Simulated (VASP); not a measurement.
Write the native input for VASP 6.6.1 that does the following.

* Task: relaxation of cell and atoms
* Functional: PBE
* Potentials or basis: VASP PAW PBE potentials, release 64 (K_sv, C, O)
* Cutoff: 600 eV
* k mesh: 5 × 5 × 5
* Occupations: gaussian, width 0.1 eV
* Spin: no spin polarisation
* Target pressure: 20 GPa
* Dipole correction: no
* Further INCAR settings: ALGO = Normal; EDIFF = 1e-07; IBRION = 2; EDIFFG = -0.05; NSW = 50; ISIF = 3

The structure of K3CO lies in POSCAR:

```
K3CO
1.0
    5.2310620000      0.0000000000      0.0000000000
    0.0000000000      5.2310620000      0.0000000000
    0.0000000000      0.0000000000      5.2310620000
K C O
3 1 1
Direct
    0.0000000000      0.0000000000      0.5000000000
    0.0000000000      0.5000000000      0.0000000000
    0.5000000000      0.0000000000      0.0000000000
    0.5000000000      0.5000000000      0.5000000000
    0.0000000000      0.0000000000      0.0000000000
```

One way to write it, as run:

INCAR

```
PREC     = Accurate       # precision mode
ENCUT    = 600            # plane-wave cutoff, eV
EDIFF    = 1E-7           # SCF threshold, eV
ISMEAR   = 0              # smearing method
SIGMA    = 0.1            # smearing width, eV
LREAL    = False          # projectors in reciprocal space
LASPH    = True           # aspherical terms in the spheres
NELM     = 100            # most SCF steps
ALGO     = Normal         # electronic algorithm
ISIF     = 3              # what is computed and relaxed
LWAVE    = False          # write WAVECAR
LCHARG   = False          # write CHGCAR
GGA      = PE             # functional
IBRION   = 2              # ionic algorithm
NSW      = 50             # ionic steps
EDIFFG   = -0.05          # ionic threshold
PSTRESS  = 200.0
```

KPOINTS

```
regular mesh
0
Gamma
  5 5 5
```

Potentials or basis: VASP PAW PBE potentials, release 64 (K_sv, C, O).

Run with:

```bash
$ cat potpaw_PBE.64/K_sv/POTCAR potpaw_PBE.64/C/POTCAR potpaw_PBE.64/O/POTCAR > POTCAR
$ mpirun -np 1 vasp_std > vasp.out
```

It gave:

The relaxed volume is 18.23 Å³/atom, the relaxed cell is a = 4.500 Å, b = 4.500 Å, c = 4.500 Å, α = 90.00°, β = 90.00°, γ = 90.00° and the space group after relaxing (to 0.1 Å) is Pm-3m (No. 221). The energy change on relaxing (the run minimises the enthalpy) is +423.0 meV/atom and the ionic steps are 3. The pressure after relaxing is 20.0 GPa and the band gap on the k mesh is zero (an odd number of electrons rules out a gap without spin polarisation).

Caveat: the cell is relaxed towards a set pressure, so the run minimises the enthalpy, not the energy; the volume moved by over 15 % at a fixed basis, so the end points are rough.

It took 4.4 min on 1 thread of Intel(R) Xeon(R) Processor (Emerald Rapids), with other jobs on the host, peak memory 0.29 GiB.
